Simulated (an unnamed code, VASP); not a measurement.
## K2S in VASP and in the unnamed code

File INCAR:

```
SYSTEM = K2S
PREC = Accurate
ENCUT = 500
EDIFF = 1E-6
ISMEAR = 0
SIGMA = 0.1
LREAL = .False.
LASPH = .True.
NELM = 120
ALGO = Normal
ISIF = 2
LWAVE = .False.
LCHARG = .True.
GGA = PE
LELF = .True.
LVHAR = .True.
NBANDS = 19
GGA_COMPAT = .False.
```

The input KPOINTS:

```
regular mesh
0
Gamma
  4 4 4
  0 0 0
```

File POSCAR:

```
K2S
1.0
    0.0000000000      3.9390771990      3.9390771990
    3.9390771990      0.0000000000      3.9390771990
    3.9390771990      3.9390771990      0.0000000000
K S
2 1
Direct
    0.7500000000      0.7500000000      0.7500000000
    0.2500000000      0.2500000000      0.2500000000
    0.0000000000      0.0000000000      0.0000000000
```

Input for the unnamed code:

```yaml
crystal:
  lattice:
    - [0.0, 3.939077199, 3.939077199]
    - [3.939077199, 0.0, 3.939077199]
    - [3.939077199, 3.939077199, 0.0]
  atoms:
    - { symbol: K, position: [0.75, 0.75, 0.75] }
    - { symbol: K, position: [0.25, 0.25, 0.25] }
    - { symbol: S, position: [0.0, 0.0, 0.0] }
basis:
  ecutwfc: 420
kpoints:
  mp_grid: { grid: [4, 4, 4] }
hamiltonian:
  xc: pbe
scf:
  occupations: { method: gaussian, width: 0.1 }
output:
  forces: true
  stress: true
  eigenvalues: true
```

Alike in both runs: task single point; functional PBE; k mesh 4 × 4 × 4; occupations gaussian, width 0.1 eV; no spin polarisation.

|  | VASP | unnamed code |
| --- | --- | --- |
| version | VASP 6.6.1 | unnamed code |
| potentials or method | VASP PAW PBE potentials, release 64 (K_sv, S), cutoff 500 eV | scalar-relativistic, plane waves, PAW |
| valence electrons in the cell | 24 | 24 |

|  | VASP | unnamed code | unnamed code less VASP |
| --- | --- | --- | --- |
| gap on the k mesh at the Fermi level (eV) | 1.93 | 1.93 | +0.001 |
| least direct gap on the mesh (eV) | 1.99 | 1.99 | +0.002 |
| pressure (GPa) | -2.1 | -2.1 | 0.00 |

Cost of the runs:

|  | VASP | unnamed code |
| --- | --- | --- |
| wall time | not given | 2.3 s |
| run on | 1 core | 1 thread |
| processor | Intel Xeon Platinum 8488C (Sapphire Rapids) | Arm Neoverse N1 |
| launch command | `mpirun -np 1 vasp_std > vasp.out` | `dft run input.yaml --threads 1 --pin off --max-ram 1331MiB --backend cpu --events-out ev --progress --plain --runs-dir out` |

Each time is that of a single run on a shared host, so it is rough. A time includes anything else that the run computed. The unnamed code was a development build. These times show the scale of the cost.
